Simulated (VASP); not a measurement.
# Fe (Fm-3m) in VASP: notebook

Fe is run at these levels: PBE; tasks: single point.

Program: VASP 6.6.1. These are calculated values, not measurements. Logs are shortened: lines on timing, memory, paths and dates and some standing lists are left out, and cuts for length are marked.

## (1) The cell of the first run

Symmetry: Fm-3m, No. 225, cubic system. The conventional cell has a = 3.450 Å, b = 3.450 Å, c = 3.450 Å, α = 90.00°, β = 90.00°, γ = 90.00°. Within 3.2 Å of Fe (site symmetry m-3m) lie 12 Fe at 2.44 Å.

## (2) Single point, PBE

Input file INCAR:

```
ALGO = Normal ; EDIFF = 1E-6
ENCUT = 520 ; GGA = PE
ISIF = 2 ; ISMEAR = -1
LASPH = True ; LCHARG = False
LREAL = False ; LWAVE = False
NBANDS = 10 ; NELM = 80
PREC = Accurate ; SIGMA = 0.06122561905347299
```

Input file KPOINTS:

```
k-points
0
Gamma
  18 18 18
```

Input file POSCAR:

```
Fe
1.0
    0.0000000000      1.7250450174      1.7250450174
    1.7250450174      0.0000000000      1.7250450174
    1.7250450174      1.7250450174      0.0000000000
Fe
1
Direct
    0.0000000000      0.0000000000      0.0000000000
```

Potentials or basis: VASP PAW PBE potentials, release 64 (Fe).

On the command line:

```
cat potpaw_PBE.64/Fe/POTCAR > POTCAR
mpirun -np 1 vasp_std > vasp.out
```

OUTCAR:

```text
EDIFF = 1E-6
   ENCUT = 520
   GGA = PE
   ISIF = 2
   ISMEAR = -1
   LASPH = True
   LREAL = False
   NELM = 80
   PREC = Accurate

 ion  position               nearest neighbor table
   1  0.000  0.000  0.000-

  LATTYP: Found a face centered cubic cell.
 ALAT       =     3.4500900348

  Lattice vectors:

 A1 = (   0.0000000000,   1.7250450174,   1.7250450174)
 A2 = (   1.7250450174,   0.0000000000,   1.7250450174)
 A3 = (   1.7250450174,   1.7250450174,   0.0000000000)

Analysis of symmetry for initial positions (statically):
=====================================================================
 Subroutine PRICEL returns:
 Original cell was already a primitive cell.

 Routine SETGRP: Setting up the symmetry group for a
 face centered cubic supercell.

 Subroutine GETGRP returns: Found 48 space group operations
 (whereof 48 operations were pure point group operations)
 out of a pool of 48 trial point group operations.

The static configuration has the point symmetry O_h .

Analysis of symmetry for dynamics (positions and initial velocities):
=====================================================================
 Subroutine PRICEL returns:
 Original cell was already a primitive cell.

 Routine SETGRP: Setting up the symmetry group for a
 face centered cubic supercell.

 Subroutine GETGRP returns: Found 48 space group operations
 (whereof 48 operations were pure point group operations)
 out of a pool of 48 trial point group operations.

The dynamic configuration has the point symmetry O_h .

 Subroutine INISYM returns: Found 48 space group operations
 (whereof 48 operations are pure point group operations),
 and found     1 'primitive' translations

----------------------------------------------------------------------------------------

                                     Primitive cell

  volume of cell :      10.2667

  direct lattice vectors                    reciprocal lattice vectors
     0.000000000  1.725045017  1.725045017    -0.289847508  0.289847508  0.289847508
     1.725045017  0.000000000  1.725045017     0.289847508 -0.289847508  0.289847508
     1.725045017  1.725045017  0.000000000     0.289847508  0.289847508 -0.289847508

  length of vectors
     2.439582059  2.439582059  2.439582059     0.502030611  0.502030611  0.502030611

  position of ions in fractional coordinates (direct lattice)
     0.000000000  0.000000000  0.000000000

  ion indices of the primitive-cell ions
   primitive index   ion index
                 1           1

[... 73 lines left out ...]
   EDIFFG = 0.1E-04   stopping-criterion for IOM
   NSW    =      0    number of steps for IOM
   IBRION =     -1    ionic relax: 0-MD 1-quasi-New 2-CG
   NFREE  =      0    steps in history (QN), initial steepest desc. (CG)
   ISIF   =      2    stress and relaxation
   ISYM   =      2    0-nonsym 1-usesym 2-fastsym
   POTIM  = 0.5000    time-step for ionic-motion
   TEBEG  =    0.0;   TEEND  =   0.0 temperature during run
   PSTRESS=    0.0 pullay stress
   NELECT =       8.0000    total number of electrons
   NUPDOWN=      -1.0000    fix difference up-down
   EMIN   =  10.00;   EMAX   =-10.00  energy-range for DOS
   EFERMI =   0.00;   METHOD = LEGACY
   ISMEAR =    -1;   SIGMA  =   0.06  broadening in eV -4-tet -1-fermi 0-gaus
   EFERMI_NEDOS =   21; number of points for ismear=-14 and -15
   IALGO  =     38    algorithm
   IMIX   =      4    mixing-type and parameters
     AMIX     =   0.40;   BMIX     =  1.00
     AMIX_MAG =   1.60;   BMIX_MAG =  1.00
  volume/ion in A,a.u.               =      10.27        69.28
  Fermi-wavevector in a.u.,A,eV,Ry     =   1.506472  2.846819 30.877849  2.269458
  Thomas-Fermi vector in A             =   2.617185
   LORBIT       =      0    0 simple, 1 ext, 2 COOP (PROOUT), +10 PAW based schemes
   GGA     = PE    functional components
   LHFCALC =     F    Hartree Fock is set to
   AEXX    =    0.0000 exact exchange contribution
   IVDW    =     0    specifies the selected vdW correction
   LEPSILON=     F    determine dielectric tensor
   LRPA    =     F    only Hartree local field effects (RPA)
 non-spin polarized calculation
  energy-cutoff  :      520.00
  volume of cell :       10.27
 maximum number of plane-waves:       291
   NGX =  9   NGY =  9   NGZ =  9

 number of electron       8.0000007 magnetization

 Free energy of the ion-electron system (eV)
  ---------------------------------------------------
  ext. energy  EPLUGINS =         0.00000000
  ---------------------------------------------------
  free energy    TOTEN  =        -8.08609672 eV

  energy without entropy =       -8.06449932  energy(sigma->0) =       -8.07529802

 E-fermi :   6.7508     XC(G=0): -13.7489

 val. band max:        6.7492354340   @ k =   0.3333   0.2778   0.0000
 cond. band min:       6.7596151159   @ k =   0.1667   0.0556   0.0000
 fundamental gap:      0.0103796819
 Fermi energy:         6.7508323372

 k-point     1 :       0.0000    0.0000    0.0000
  band No.  band energies     occupation
      1      -2.0496      2.00000
      2       5.1447      2.00000
      3       5.1447      2.00000
      4       5.1447      2.00000
      5       6.6885      1.46910
      6       6.6885      1.46910
      7      30.0672      0.00000
      8      35.5497      0.00000
      9      35.5497      0.00000
     10      35.5497      0.00000
[... 287 lines left out ...]
 k-point    24 :      -0.2222    0.0556    0.0000
  band No.  band energies     occupation
      1       0.2433      2.00000
      2       4.5584      2.00000
      3       5.4100      2.00000
      4       5.4871      2.00000
      5       6.5644      1.90913
      6       7.0314      0.02025
      7      23.6281      0.00000
      8      29.6846      0.00000
      9      33.4169      0.00000
     10      36.0677      0.00000

 [... further k-points ...]
[... 5 lines left out ...]
  --------------------------------------------------------------------------------------
  -------------------------------------------------------------------------------------
  Total       -0.0456882     -0.0456882     -0.0456882      0.0000000     -0.0000000      0.0000000
  in kB       -7.1299012     -7.1299012     -7.1299012      0.0000000     -0.0000000      0.0000000
  external PRESSURE =      -7.1299012 kB  Pullay stress =       0.0000000 kB

 VOLUME and BASIS-vectors are now :
 -----------------------------------------------------------------------------
  energy-cutoff  :      520.00
  volume of cell :       10.27
      direct lattice vectors                 reciprocal lattice vectors
     0.000000000  1.725045017  1.725045017    -0.289847508  0.289847508  0.289847508
     1.725045017  0.000000000  1.725045017     0.289847508 -0.289847508  0.289847508
     1.725045017  1.725045017  0.000000000     0.289847508  0.289847508 -0.289847508

 POSITION                                       TOTAL-FORCE (eV/Angst)
 -----------------------------------------------------------------------------------
      0.00000      0.00000      0.00000         0.000000      0.000000      0.000000
 -----------------------------------------------------------------------------------
    total drift:                                0.000000     -0.000000     -0.000000

  FREE ENERGIE OF THE ION-ELECTRON SYSTEM (eV)
  ---------------------------------------------------
  free  energy   TOTEN  =        -8.0860967186 eV

  energy  without entropy=       -8.0644993178  energy(sigma->0) =       -8.07529802
```

OSZICAR:

```text
N       E                     dE             d eps       ncg     rms          rms(c)
DAV:   1     0.171845458065E+02    0.17185E+02   -0.43773E+03  4080   0.106E+03
DAV:   2    -0.911370582759E+01   -0.26298E+02   -0.24802E+02  3984   0.135E+02
DAV:   3    -0.965442922645E+01   -0.54072E+00   -0.53793E+00  4342   0.239E+01
DAV:   4    -0.965648862708E+01   -0.20594E-02   -0.20591E-02  4164   0.138E+00
DAV:   5    -0.965650248741E+01   -0.13860E-04   -0.13860E-04  4174   0.111E-01    0.121E+01
DAV:   6    -0.821084631357E+01    0.14457E+01   -0.13037E+01  4244   0.562E+01    0.191E+00
DAV:   7    -0.810556704207E+01    0.10528E+00   -0.70094E-01  4296   0.127E+01    0.737E-01
DAV:   8    -0.809136095647E+01    0.14206E-01   -0.89078E-03  5734   0.928E-01    0.325E-01
DAV:   9    -0.808611071431E+01    0.52502E-02   -0.38065E-03  4758   0.384E-01    0.554E-02
DAV:  10    -0.808609770329E+01    0.13011E-04   -0.37177E-05  5200   0.775E-02    0.179E-02
DAV:  11    -0.808609671858E+01    0.98471E-06   -0.11818E-06  2608   0.103E-02
   1 F= -.80860967E+01 E0= -.80752980E+01  d E =-.215974E-01
```

stdout:

```text
POSCAR found type information on POSCAR Fe
 POSCAR found :  1 types and       1 ions
 scaLAPACK will be used
 LDA part: xc-table for (Slater+PW92), standard interpolation
 POSCAR, INCAR and KPOINTS ok, starting setup
 FFT: planning ... GRIDC
 FFT: planning ... GRID_SOFT
 FFT: planning ... GRID
 WAVECAR not read
 entering main loop
```

It took 28 s on 1 thread of Intel Xeon 6975P-C, shared host; peak memory 0.13 GiB.

What came out:

```yaml
Free_energy: -8.0861 eV
Pressure: -0.7 GPa
Band_gap_on_the_k_mesh: zero (band 4 reaches 8.03 eV, above the bottom of band 5 at 6.07 eV)
```

Caveat: the run has no spin polarisation. Spin polarisation is off, so any magnetic state and its effect on volume and gap are missing.

## (3) Single point, PBE

This run uses another cell than the first one, of 10.47 Å³/atom, 1.020 times its volume.

Input file INCAR:

```
PREC = Accurate
ENCUT = 520
EDIFF = 1E-7
ISMEAR = -1
SIGMA = 0.06122561905347299
LREAL = F
LASPH = T
NELM = 80
ALGO = Normal
ISIF = 2
LWAVE = F
LCHARG = F
GGA = PE
NBANDS = 10
```

Input file KPOINTS:

```
regular mesh
0
Gamma
  18 18 18
```

Input file POSCAR:

```
Fe
1.0
    0.0000000000      1.7364694895      1.7364694895
    1.7364694895      0.0000000000      1.7364694895
    1.7364694895      1.7364694895      0.0000000000
Fe
1
Direct
    0.0000000000      0.0000000000      0.0000000000
```

Potentials or basis: VASP PAW PBE potentials, release 64 (Fe).

On the command line:

```
cat potpaw_PBE.64/Fe/POTCAR > POTCAR
mpirun -np 1 vasp_std > vasp.out
```

Run time: 34 s. Hardware: 1 thread of Intel Xeon 6975P-C, shared host; peak memory 0.14 GiB.

Results (log left out):

| Property | Result |
| --- | --- |
| Free energy | -8.0817 eV |
| Pressure | -6.0 GPa |
| Band gap on the k mesh | zero (band 4 reaches 7.77 eV, above the bottom of band 5 at 5.87 eV) |

Levels at points of the mesh, in eV from the Fermi level:
```tsv
k point	band 1	band 2	band 3	band 4	band 5	band 6	band 7	band 8	band 9
(0.00, 0.00, 0.00)	-8.69	-1.56	-1.56	-1.56	-0.06	-0.06	23.15	28.49	28.49
(0.50, 0.00, 0.00)	-4.70	-1.65	-1.65	0.21	0.97	0.97	8.12	21.73	26.61
(0.50, 0.50, 0.00)	-4.77	-4.04	0.94	1.24	1.24	3.22	11.50	16.02	16.02
```

Caveat: the run has no spin polarisation.

## (4) Single point, PBE

This run uses another cell than the first one, of 10.68 Å³/atom, 1.040 times its volume.

Input file INCAR:

```
SYSTEM = Fe
ALGO     = Normal         ! electronic algorithm
EDIFF    = 1E-7           ! SCF threshold, eV
ENCUT    = 520            ! plane-wave cutoff, eV
GGA      = PE             ! functional
ISIF     = 2              ! what is computed and relaxed
ISMEAR   = -1             ! smearing method
LASPH    = .TRUE.         ! aspherical terms in the spheres
LCHARG   = .TRUE.         ! write CHGCAR
LELF     = .TRUE.         ! ELF
LREAL    = .FALSE.        ! projectors in reciprocal space
LVHAR    = .TRUE.       
LWAVE    = .FALSE.        ! write WAVECAR
NBANDS   = 10             ! bands
NELM     = 100            ! most SCF steps
PREC     = Accurate       ! precision mode
SIGMA    = 0.06122561905347299 ! smearing width, eV
```

Input file KPOINTS:

```
k-points
0
G
  18 18 18
  0 0 0
```

Input file POSCAR:

```
Fe
1.0
    0.0000000000      1.7477455814      1.7477455814
    1.7477455814      0.0000000000      1.7477455814
    1.7477455814      1.7477455814      0.0000000000
Fe
1
Direct
    0.0000000000      0.0000000000      0.0000000000
```

Potentials or basis: VASP PAW PBE potentials, release 64 (Fe).

On the command line:

```
cat potpaw_PBE.64/Fe/POTCAR > POTCAR
mpirun -np 1 vasp_std > vasp.out
```

OUTCAR:

```text
SYSTEM = Fe
   EDIFF = 1E-7
   ENCUT = 520
   GGA = PE
   ISIF = 2
   ISMEAR = -1
   LASPH = .TRUE.
   LREAL = .FALSE.
   NELM = 100
   PREC = Accurate

 ion  position               nearest neighbor table
   1  0.000  0.000  0.000-

  LATTYP: Found a face centered cubic cell.
 ALAT       =     3.4954911628

  Lattice vectors:

 A1 = (   0.0000000000,   1.7477455814,   1.7477455814)
 A2 = (   1.7477455814,   0.0000000000,   1.7477455814)
[... 490 lines left out ...]
     10      34.9249      0.00000

 [... further k-points ...]

------------------------ aborting loop because EDIFF is reached ----------------------------------------

  FORCE on cell =-STRESS in cart. coord.  units (eV):
  Direction    XX          YY          ZZ          XY          YZ          ZX
  --------------------------------------------------------------------------------------
  -------------------------------------------------------------------------------------
  Total       -0.7179000     -0.7179000     -0.7179000      0.0000000      0.0000000      0.0000000
  in kB     -107.7233648   -107.7233648   -107.7233648      0.0000000      0.0000000      0.0000000
  external PRESSURE =    -107.7233648 kB  Pullay stress =       0.0000000 kB

 VOLUME and BASIS-vectors are now :
 -----------------------------------------------------------------------------
  energy-cutoff  :      520.00
  volume of cell :       10.68
      direct lattice vectors                 reciprocal lattice vectors
     0.000000000  1.747745581  1.747745581    -0.286082829  0.286082829  0.286082829
     1.747745581  0.000000000  1.747745581     0.286082829 -0.286082829  0.286082829
     1.747745581  1.747745581  0.000000000     0.286082829  0.286082829 -0.286082829

 POSITION                                       TOTAL-FORCE (eV/Angst)
 -----------------------------------------------------------------------------------
      0.00000      0.00000      0.00000         0.000000      0.000000      0.000000
 -----------------------------------------------------------------------------------
    total drift:                               -0.000000      0.000000      0.000000

  FREE ENERGIE OF THE ION-ELECTRON SYSTEM (eV)
  ---------------------------------------------------
  free  energy   TOTEN  =        -8.0708191709 eV

  energy  without entropy=       -8.0479719938  energy(sigma->0) =       -8.05939558
```

OSZICAR:

```text
N       E                     dE             d eps       ncg     rms          rms(c)
DAV:   1     0.162096827877E+02    0.16210E+02   -0.43875E+03  4188   0.106E+03
DAV:   2    -0.912756769703E+01   -0.25337E+02   -0.23775E+02  3942   0.130E+02
DAV:   3    -0.967372672988E+01   -0.54616E+00   -0.54179E+00  4358   0.240E+01
DAV:   4    -0.967585174791E+01   -0.21250E-02   -0.21248E-02  4216   0.138E+00
DAV:   5    -0.967586686356E+01   -0.15116E-04   -0.15116E-04  4198   0.113E-01    0.117E+01
DAV:   6    -0.821895738028E+01    0.14569E+01   -0.14316E+01  4240   0.580E+01    0.232E+00
DAV:   7    -0.808963917141E+01    0.12932E+00   -0.92839E-01  4298   0.143E+01    0.716E-01
DAV:   8    -0.807612775173E+01    0.13511E-01   -0.10080E-02  5754   0.103E+00    0.321E-01
DAV:   9    -0.807083110246E+01    0.52966E-02   -0.42891E-03  4884   0.405E-01    0.567E-02
DAV:  10    -0.807081981736E+01    0.11285E-04   -0.41612E-05  5206   0.820E-02    0.211E-02
DAV:  11    -0.807081894484E+01    0.87252E-06   -0.12287E-06  4206   0.103E-02    0.105E-03
DAV:  12    -0.807081904673E+01   -0.10189E-06   -0.57656E-09  2428   0.844E-04    0.714E-04
DAV:  13    -0.807081917760E+01   -0.13086E-06   -0.46925E-09  2010   0.762E-04    0.519E-05
DAV:  14    -0.807081917087E+01    0.67232E-08   -0.22212E-10  2000   0.243E-04
   1 F= -.80708192E+01 E0= -.80593956E+01  d E =-.228472E-01
```

stdout:

```text
POSCAR found type information on POSCAR Fe
 POSCAR found :  1 types and       1 ions
 scaLAPACK will be used
 LDA part: xc-table for (Slater+PW92), standard interpolation
 POSCAR, INCAR and KPOINTS ok, starting setup
 FFT: planning ... GRIDC
 FFT: planning ... GRID_SOFT
 FFT: planning ... GRID
 WAVECAR not read
 entering main loop
```

Wall time 33 s (1 thread of Intel Xeon 6975P-C, shared host); peak memory 0.14 GiB.

Results:

```
Free energy            : -8.0708 eV
Pressure               : -10.8 GPa
Band gap on the k mesh : zero (band 4 reaches 7.52 eV, above the bottom of band 5 at 5.67 eV)
```

Caveat: the run has no spin polarisation.

## (5) Single point, PBE

This run uses another cell than the first one, of 10.88 Å³/atom, 1.060 times its volume.

Input file INCAR:

```
PREC = Accurate
ENCUT = 520
EDIFF = 1E-7
ISMEAR = -1
SIGMA = 0.06122561905347299
LREAL = False
LASPH = True
NELM = 80
ALGO = Normal
ISIF = 2
LWAVE = False
LCHARG = False
GGA = PE
NBANDS = 10
```

Input file KPOINTS:

```
Automatic mesh
0
Gamma
  18 18 18
```

Input file POSCAR:

```
Fe
1.0
    0.0000000000      1.7588780190      1.7588780190
    1.7588780190      0.0000000000      1.7588780190
    1.7588780190      1.7588780190      0.0000000000
Fe
1
Direct
    0.0000000000      0.0000000000      0.0000000000
```

On the command line:

```
cat potpaw_PBE.64/Fe/POTCAR > POTCAR
mpirun -np 1 vasp_std > vasp.out
```

Wall time 40 s (1 thread of Intel Xeon 6975P-C, shared host); peak memory 0.14 GiB.

It converged, with:

```
Free energy            : -8.0542 eV
Pressure               : -15.0 GPa
Band gap on the k mesh : zero (band 4 reaches 7.28 eV, above the bottom of band 5 at 5.49 eV)
```

Levels at points of the mesh, in eV from the Fermi level:
| k point | band 1 | band 2 | band 3 | band 4 | band 5 | band 6 | band 7 | band 8 | band 9 |
| --- | --- | --- | --- | --- | --- | --- | --- | --- | --- |
| (0.00, 0.00, 0.00) | -8.47 | -1.48 | -1.48 | -1.48 | -0.06 | -0.06 | 22.82 | 27.89 | 27.89 |
| (0.50, 0.00, 0.00) | -4.49 | -1.56 | -1.56 | 0.22 | 0.91 | 0.91 | 7.76 | 21.43 | 25.90 |
| (0.50, 0.50, 0.00) | -4.52 | -3.83 | 0.88 | 1.16 | 1.16 | 3.12 | 11.08 | 15.61 | 15.61 |

Caveat: the run has no spin polarisation. Spin polarisation is off, so any magnetic state and its effect on volume and gap are missing.

## (6) The runs side by side

```tsv
cell	gap on the mesh (eV)	pressure (GPa)
a = 2.440 Å, angles 60.0°, 1 atom	none	-0.7
a = 2.456 Å, angles 60.0°, 1 atom	none	-6.0
a = 2.472 Å, angles 60.0°, 1 atom	none	-10.8
a = 2.487 Å, angles 60.0°, 1 atom	none	-15.0
```

Alike in all rows: task single point; level PBE; potentials or basis VASP PAW PBE potentials, release 64 (Fe); no spin polarisation; k mesh 18 × 18 × 18; cutoff (eV) 520; smearing fermi-dirac 0.0612256 eV.

Caveats: the run has no spin polarisation.

Total energies depend on the potentials used, so only differences within one code and one set of settings carry meaning.
